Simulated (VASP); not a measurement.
# Sc: single point with revPBE

Sc:

```
Sc
1.0
    -1.78088    1.78088    1.78088
     1.78088   -1.78088    1.78088
     1.78088    1.78088   -1.78088
Sc
1
Direct
  0.00000 0.00000 0.00000
```

This isn't the form of Sc at room conditions, which is hcp.

```json
{
 "Program": "VASP 6.6.1",
 "Task": "single point",
 "Functional": "revPBE",
 "Potentials or basis": "VASP PAW PBE potentials, release 64 (Sc_sv)",
 "Cutoff": "500 eV",
 "k mesh": "13 × 13 × 13",
 "Occupations": "fermi-dirac, width 0.1 eV",
 "Spin": "no spin polarisation",
 "Dipole correction": "no",
 "Further INCAR settings": "ALGO = Normal; EDIFF = 1e-06; NBANDS = 12"
}
```

The pressure is 7.9 GPa and the band gap on the k mesh is zero (an odd number of electrons rules out a gap without spin polarisation).

Levels at points of the mesh, in eV from the Fermi level:
```csv
k point,band 2,band 3,band 4,band 5,band 6,band 7,band 8,band 9
"(0.00, 0.00, 0.00)",-27.77,-27.77,-27.77,-5.41,1.59,1.59,1.59,3.14
```

Run time: 10 s on 1 thread of Intel(R) Xeon(R) Platinum 8259CL CPU @ 2.50GHz (Skylake/Cascade Lake), with other jobs on the host, peak memory 0.15 GiB.

Caveat: the cell stands under pressure; the PAW data sets were made with another functional, which shifts forces and pressure a little.
